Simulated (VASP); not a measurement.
# SiO2 (P3_221) in VASP: notebook

SiO2 is run at these levels: PBE, LDA; tasks: single point.

Program: VASP 6.6.1. These are calculated values, not measurements. Logs are shortened: lines on timing, memory, paths and dates and some standing lists are left out, and cuts for length are marked.

### 1 The cell of the first run

The structure is trigonal, space group P3_221 (No. 154). The conventional cell has a = 5.021 Å, b = 5.021 Å, c = 5.509 Å, α = 90.00°, β = 90.00°, γ = 120.00°. Si (site symmetry 2) has 4 O at 1.63 Å within 2.2 Å. Within 2.2 Å of O (site symmetry 1) lie 2 Si at 1.63 Å.

### 2 Single point, PBE

File INCAR:

```
  ALGO = Normal
  EDIFF = 1E-6
  ENCUT = 600
  GGA = PE
  GGA_COMPAT = False
  ISIF = 2
  ISMEAR = -1
  LASPH = True
  LCHARG = True
  LELF = True
  LREAL = False
  LVHAR = True
  LWAVE = False
  NBANDS = 34
  NELM = 120
  PREC = Accurate
  SIGMA = 0.01
```

File KPOINTS:

```
k-points
0
Gamma
  4 4 4
```

File POSCAR:

```
SiO2
1.0
    5.0208191071      0.0000000000      0.0000000000
   -2.5104095535      4.3481568945      0.0000000000
    0.0000000000      0.0000000000      5.5092742690
Si O
3 6
Direct
    0.0000000001      0.4764746796      0.3333333401
    0.5235253202      0.5235253201      0.0000000000
    0.4764746803     -0.0000000001      0.6666666601
    0.1585801202      0.7441372194      0.5388504801
    0.5855571104      0.8414198794      0.8721838102
    0.2558627801      0.4144428998      0.2055171400
    0.4144429003      0.2558627797      0.7944828601
    0.8414198803      0.5855571101      0.1278161900
    0.7441372204      0.1585801201      0.4611495201
```

Potentials or basis: VASP PAW PBE potentials, release 64 (Si, O).

Started as:

```sh
> cat potpaw_PBE.64/Si/POTCAR potpaw_PBE.64/O/POTCAR > POTCAR
> mpirun -np 1 vasp_std > vasp.out
```

OUTCAR:

```text
EDIFF = 1E-6
   ENCUT = 600
   GGA = PE
   ISIF = 2
   ISMEAR = -1
   LASPH = True
   LREAL = False
   NELM = 120
   PREC = Accurate

 ion  position               nearest neighbor table
   1  0.000  0.476  0.333-   9 1.63   6 1.63   4 1.63   8 1.63   3 3.12   3 3.12   2 3.12   2 3.12

   2  0.524  0.524  0.000-   5 1.63   8 1.63   6 1.63   7 1.63   3 3.12   1 3.12   3 3.12   1 3.12

   3  0.476  1.000  0.667-   4 1.63   7 1.63   9 1.63   5 1.63   1 3.12   1 3.12   2 3.12   2 3.12

   4  0.159  0.744  0.539-   3 1.63   1 1.63
   5  0.586  0.841  0.872-   2 1.63   3 1.63
   6  0.256  0.414  0.206-   1 1.63   2 1.63
   7  0.414  0.256  0.794-   3 1.63   2 1.63
   8  0.841  0.586  0.128-   2 1.63   1 1.63
   9  0.744  0.159  0.461-   1 1.63   3 1.63

  LATTYP: Found a hexagonal cell.
 ALAT       =     5.0208191071
 C/A-ratio  =     1.0972859511

  Lattice vectors:

 A1 = (   5.0208191071,   0.0000000000,   0.0000000000)
 A2 = (  -2.5104095535,   4.3481568945,   0.0000000000)
 A3 = (   0.0000000000,   0.0000000000,   5.5092742690)

Analysis of symmetry for initial positions (statically):
=====================================================================
 Subroutine PRICEL returns:
 Original cell was already a primitive cell.

 Routine SETGRP: Setting up the symmetry group for a
 hexagonal supercell.

 Subroutine GETGRP returns: Found  6 space group operations
 (whereof  2 operations were pure point group operations)
 out of a pool of 24 trial point group operations.

The static configuration has the point symmetry C_2 .
 The point group associated with its full space group is D_3 .

Analysis of symmetry for dynamics (positions and initial velocities):
=====================================================================
 Subroutine PRICEL returns:
 Original cell was already a primitive cell.

 Routine SETGRP: Setting up the symmetry group for a
 hexagonal supercell.

 Subroutine GETGRP returns: Found  6 space group operations
 (whereof  2 operations were pure point group operations)
 out of a pool of 24 trial point group operations.

The dynamic configuration has the point symmetry C_2 .
 The point group associated with its full space group is D_3 .

 Subroutine INISYM returns: Found  6 space group operations
 (whereof  2 operations are pure point group operations),
 and found     1 'primitive' translations

----------------------------------------------------------------------------------------

                                     Primitive cell

  volume of cell :     120.2747

  direct lattice vectors                    reciprocal lattice vectors
     5.020819107  0.000000000  0.000000000     0.199170689  0.114991251  0.000000000
    -2.510409554  4.348156894  0.000000000     0.000000000  0.229982502  0.000000000
     0.000000000  0.000000000  5.509274269     0.000000000  0.000000000  0.181512111

  length of vectors
     5.020819107  5.020819107  5.509274269     0.229982502  0.229982502  0.181512111

  position of ions in fractional coordinates (direct lattice)
     0.000000000  0.476474680  0.333333340
     0.523525320  0.523525320  0.000000000
     0.476474680  1.000000000  0.666666660
     0.158580120  0.744137219  0.538850480
     0.585557110  0.841419879  0.872183810
     0.255862780  0.414442900  0.205517140
     0.414442900  0.255862780  0.794482860
     0.841419880  0.585557110  0.127816190
     0.744137220  0.158580120  0.461149520

  ion indices of the primitive-cell ions
   primitive index   ion index
                 1           1
                 2           2
                 3           3
                 4           4
                 5           5
                 6           6
                 7           7
                 8           8
                 9           9

----------------------------------------------------------------------------------------

 KPOINTS: k-points

Automatic generation of k-mesh.
 Grid dimensions read from file:
 generate k-points for:    4    4    4

 Generating k-lattice:

  Cartesian coordinates                     Fractional coordinates (reciprocal lattice)
     0.049792672  0.028747813  0.000000000     0.250000000 -0.000000000  0.000000000
     0.000000000  0.057495625  0.000000000     0.000000000  0.250000000  0.000000000
     0.000000000  0.000000000  0.045378028     0.000000000  0.000000000  0.250000000

  Length of vectors
     0.057495625  0.057495625  0.045378028

  Shift w.r.t. Gamma in fractional coordinates (k-lattice)
     0.000000000  0.000000000  0.000000000

 Subroutine IBZKPT returns following result:
 ===========================================

 Found     13 irreducible k-points:

 Following reciprocal coordinates:
            Coordinates               Weight
  0.000000  0.000000  0.000000      1.000000
  0.250000  0.000000  0.000000      6.000000
  0.500000  0.000000  0.000000      3.000000
  0.250000  0.250000  0.000000      6.000000
  0.000000  0.000000  0.250000      2.000000
  0.250000  0.000000  0.250000      6.000000
  0.000000  0.250000  0.250000      6.000000
  0.500000  0.000000  0.250000      6.000000
  0.250000  0.250000  0.250000     12.000000
  0.000000  0.000000  0.500000      1.000000
  0.250000  0.000000  0.500000      6.000000
  0.500000  0.000000  0.500000      3.000000
  0.250000  0.250000  0.500000      6.000000
   k-points           NKPTS =     13   k-points in BZ     NKDIM =     13   number of bands    NBANDS=     34
   number of dos      NEDOS =    301   number of ions     NIONS =      9
   total plane-waves  NPLWV =  76800
   dimension x,y,z NGX =    40 NGY =   40 NGZ =   48
   dimension x,y,z NGXF=    80 NGYF=   80 NGZF=   96
   ions per type =               3   6
   NGX,Y,Z   is equivalent  to a cutoff of  13.24, 13.24, 14.48 a.u.
   NGXF,Y,Z  is equivalent  to a cutoff of  26.49, 26.49, 28.97 a.u.
 SYSTEM =  unknown system
   PREC   = accura    normal or accurate (medium, high low for compatibility)
   ISTART =      0    job   : 0-new  1-cont  2-samecut
   ICHARG =      2    charge: 1-file 2-atom 10-const
   ISPIN  =      1    spin polarized calculation?
   LNONCOLLINEAR =      F non collinear calculations
   LSORBIT =      F    spin-orbit coupling
   LASPH  =      T    aspherical Exc in radial PAW
   ENCUT  =  600.0 eV  44.10 Ry    6.64 a.u.  10.03 10.03 11.00*2*pi/ulx,y,z
   NELM   =    120;   NELMIN=  2; NELMDL= -5     # of ELM steps
   EDIFF  = 0.1E-05   stopping-criterion for ELM
   LREAL  =      F    real-space projection
   EDIFFG = 0.1E-04   stopping-criterion for IOM
   NSW    =      0    number of steps for IOM
   IBRION =     -1    ionic relax: 0-MD 1-quasi-New 2-CG
   NFREE  =      0    steps in history (QN), initial steepest desc. (CG)
   ISIF   =      2    stress and relaxation
   ISYM   =      2    0-nonsym 1-usesym 2-fastsym
   POTIM  = 0.5000    time-step for ionic-motion
   TEBEG  =    0.0;   TEEND  =   0.0 temperature during run
   PSTRESS=    0.0 pullay stress
   NELECT =      48.0000    total number of electrons
   NUPDOWN=      -1.0000    fix difference up-down
   EMIN   =  10.00;   EMAX   =-10.00  energy-range for DOS
   EFERMI =   0.00;   METHOD = LEGACY
   ISMEAR =    -1;   SIGMA  =   0.01  broadening in eV -4-tet -1-fermi 0-gaus
   EFERMI_NEDOS =   21; number of points for ismear=-14 and -15
   IALGO  =     38    algorithm
   IMIX   =      4    mixing-type and parameters
     AMIX     =   0.40;   BMIX     =  1.00
     AMIX_MAG =   1.60;   BMIX_MAG =  1.00
  volume/ion in A,a.u.               =      13.36        90.18
  Fermi-wavevector in a.u.,A,eV,Ry     =   1.205306  2.277697 19.766022  1.452762
  Thomas-Fermi vector in A             =   2.341006
   LORBIT       =      0    0 simple, 1 ext, 2 COOP (PROOUT), +10 PAW based schemes
   GGA     = PE    functional components
   LHFCALC =     F    Hartree Fock is set to
   AEXX    =    0.0000 exact exchange contribution
   IVDW    =     0    specifies the selected vdW correction
   LEPSILON=     F    determine dielectric tensor
   LRPA    =     F    only Hartree local field effects (RPA)
 non-spin polarized calculation
  energy-cutoff  :      600.00
  volume of cell :      120.27
 maximum number of plane-waves:      4035
   NGX = 21   NGY = 21   NGZ = 23

 number of electron      47.9999995 magnetization

 Free energy of the ion-electron system (eV)
  ---------------------------------------------------
  ext. energy  EPLUGINS =         0.00000000
  ---------------------------------------------------
  free energy    TOTEN  =       -71.16859053 eV

  energy without entropy =      -71.16859053  energy(sigma->0) =      -71.16859053

 E-fermi :   0.8330     XC(G=0):  -8.8977

 val. band max:        0.6162021445   @ k =   0.5000   0.0000   0.0000
 cond. band min:       6.3114155228   @ k =   0.0000   0.0000   0.0000
 fundamental gap:      5.6952133784
 Fermi energy:         0.8329701123

 k-point     1 :       0.0000    0.0000    0.0000
  band No.  band energies     occupation
      1     -18.6106      2.00000
      2     -17.1716      2.00000
      3     -17.1716      2.00000
      4     -16.5747      2.00000
      5     -16.5380      2.00000
      6     -16.5380      2.00000
[... 26 lines left out ...]
     33      13.2325      0.00000
     34      13.2401      0.00000

 k-point     2 :       0.2500    0.0000    0.0000
  band No.  band energies     occupation
      1     -18.4459      2.00000
      2     -17.3739      2.00000
      3     -17.1542      2.00000
      4     -16.5951      2.00000
      5     -16.5614      2.00000
      6     -16.5502      2.00000
[... 26 lines left out ...]
     33      12.7680      0.00000
     34      13.0971      0.00000
[... 368 lines left out ...]
     33      11.7695      0.00000
     34      12.1989      0.00000

 k-point    13 :       0.2500    0.2500    0.5000
  band No.  band energies     occupation
      1     -18.0992      2.00000
      2     -17.7108      2.00000
      3     -17.2034      2.00000
      4     -16.6166      2.00000
      5     -16.5749      2.00000
      6     -16.5701      2.00000
[... 26 lines left out ...]
     33      11.7048      0.00000
     34      12.3560      0.00000

------------------------ aborting loop because EDIFF is reached ----------------------------------------

  FORCE on cell =-STRESS in cart. coord.  units (eV):
  Direction    XX          YY          ZZ          XY          YZ          ZX
  --------------------------------------------------------------------------------------
  -------------------------------------------------------------------------------------
  Total       -0.1670557     -0.1670557     -0.1381589     -0.0000000      0.0000000     -0.0000000
  in kB       -2.2253472     -2.2253472     -1.8404130     -0.0000000      0.0000000     -0.0000000
  external PRESSURE =      -2.0970358 kB  Pullay stress =       0.0000000 kB

 VOLUME and BASIS-vectors are now :
 -----------------------------------------------------------------------------
  energy-cutoff  :      600.00
  volume of cell :      120.27
      direct lattice vectors                 reciprocal lattice vectors
     5.020819107  0.000000000  0.000000000     0.199170689  0.114991251  0.000000000
    -2.510409554  4.348156894  0.000000000     0.000000000  0.229982502  0.000000000
     0.000000000  0.000000000  5.509274269     0.000000000  0.000000000  0.181512111

 POSITION                                       TOTAL-FORCE (eV/Angst)
 -----------------------------------------------------------------------------------
     -1.19615      2.07179      1.83642         0.006359     -0.011014     -0.000000
      1.31426      2.27637      0.00000         0.006359      0.011014     -0.000000
     -0.11812      4.34816      3.67285        -0.012718      0.000000     -0.000000
     -1.07189      3.23563      2.96868         0.015692     -0.003771     -0.006608
      0.82767      3.65863      4.80510        -0.011112     -0.011704     -0.006608
      0.24422      1.80206      1.13225        -0.004580      0.015475     -0.006608
      1.43852      1.11253      4.37702         0.015692      0.003771      0.006608
      2.75463      2.54609      0.70417        -0.004580     -0.015475      0.006608
      3.33808      0.68953      2.54060        -0.011112      0.011704      0.006608
 -----------------------------------------------------------------------------------
    total drift:                               -0.000004     -0.000017     -0.000003

  FREE ENERGIE OF THE ION-ELECTRON SYSTEM (eV)
  ---------------------------------------------------
  free  energy   TOTEN  =       -71.1685905299 eV

  energy  without entropy=      -71.1685905299  energy(sigma->0) =      -71.16859053
```

Run time: 69 s. Hardware: 1 thread of Intel Xeon 8481C, shared host; peak memory 0.27 GiB.

What came out:

- Free energy: -71.1686 eV
- Pressure: -0.2 GPa
- Largest force: 0.017 eV/Å
- Band gap on the k mesh: 5.70 eV (least direct gap 6.01 eV)

Forces in eV/Å, atoms in the order of the input:
```
Si   0.006 -0.011  0.000
Si   0.006  0.011  0.000
Si  -0.013  0.000  0.000
O    0.016 -0.004 -0.007
O   -0.011 -0.012 -0.007
O   -0.005  0.015 -0.007
O    0.016  0.004  0.007
O   -0.005 -0.015  0.007
O   -0.011  0.012  0.007
```

(Continued in part 2 of 2.)
